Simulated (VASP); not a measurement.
Input of a VASP 6.6.1 run:

File INCAR:

```
AGGAC = 1.0
AGGAX = 1.0
ALDAC = 0.0
ALDAX = 1.0
ALGO = Normal
EDIFF = 1E-6
ENCUT = 500
GGA = B5
GGA_COMPAT = False
ISIF = 2
ISMEAR = -1
LASPH = True
LCHARG = True
LELF = True
LREAL = False
LVHAR = True
LWAVE = False
NBANDS = 13
NELM = 120
PREC = Accurate
SIGMA = 0.1
```

KPOINTS

```
k-points
0
Gamma
  11 11 11
```

Contents of POSCAR:

```
Sn
1.0
    0.0000000000      2.4898684577      2.4898684577
    2.4898684577      0.0000000000      2.4898684577
    2.4898684577      2.4898684577      0.0000000000
Sn
1
Direct
    0.0000000000      0.0000000000      0.0000000000
```

Potentials or basis: VASP PAW PBE potentials, release 64 (Sn_d).

Run with:

```bash
$ cat potpaw_PBE.64/Sn_d/POTCAR > POTCAR
$ mpirun -np 1 vasp_std > vasp.out
```

Question: What does it give for the band gap on the k mesh?

Answer: Zero (bands 7 and 8 overlap by 7.91 eV).

Question: Predict the pressure.

Answer: 0.0 GPa.

Caveat: the PAW data sets were made with another functional, which shifts forces and pressure a little; spin-orbit coupling is left out, which moves the levels of the heavy elements.

Cost: the BLYP single point behind this took 15 s on one MPI rank of Intel Xeon Platinum 8488C (Sapphire Rapids). The host was shared with other jobs, which can slow a run.
